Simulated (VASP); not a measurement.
## Ni: single point with r2SCAN

The system is Ni.

```
Ni
1.0
     0.00000    1.73807    1.73807
     1.73807    0.00000    1.73807
     1.73807    1.73807    0.00000
Ni
1
Direct
  0.00000 0.00000 0.00000
```

```json
{"Program": "VASP 6.6.1", "Task": "single point", "Functional": "r2SCAN", "Potentials or basis": "VASP PAW PBE potentials, release 64 (Ni)", "Cutoff": "520 eV", "k mesh": "25 × 25 × 25", "Occupations": "fermi-dirac, width 0.05 eV", "Spin": "collinear spin, ferromagnetic start", "Starting moments": "[0.807] μB"}
```

```yaml
Pressure: 1.0 GPa
Net_moment: 0.73 μB per cell
Site_moments: Ni +0.74 μB
Valence_electrons_inside_the_program's_atomic_spheres: Ni 9.41
```

Levels at points of the mesh, in eV from the Fermi level:
Spin up:
| k point | band 3 | band 4 | band 5 | band 6 | band 7 | band 8 |
| --- | --- | --- | --- | --- | --- | --- |
| (0.00, 0.00, 0.00) | -3.04 | -3.04 | -1.69 | -1.69 | 24.85 | 29.28 |
Spin down:
```
           k point  band 2  band 3  band 4  band 5  band 6  band 7
(0.00, 0.00, 0.00)   -1.71   -1.71   -1.71   -0.93   -0.93   24.59
```

Wall time 13 min on 1 thread of Intel Xeon 8259CL, on a shared host, peak memory 0.22 GiB.

Caveat: the PAW data sets were made with another functional, which shifts forces and pressure a little.
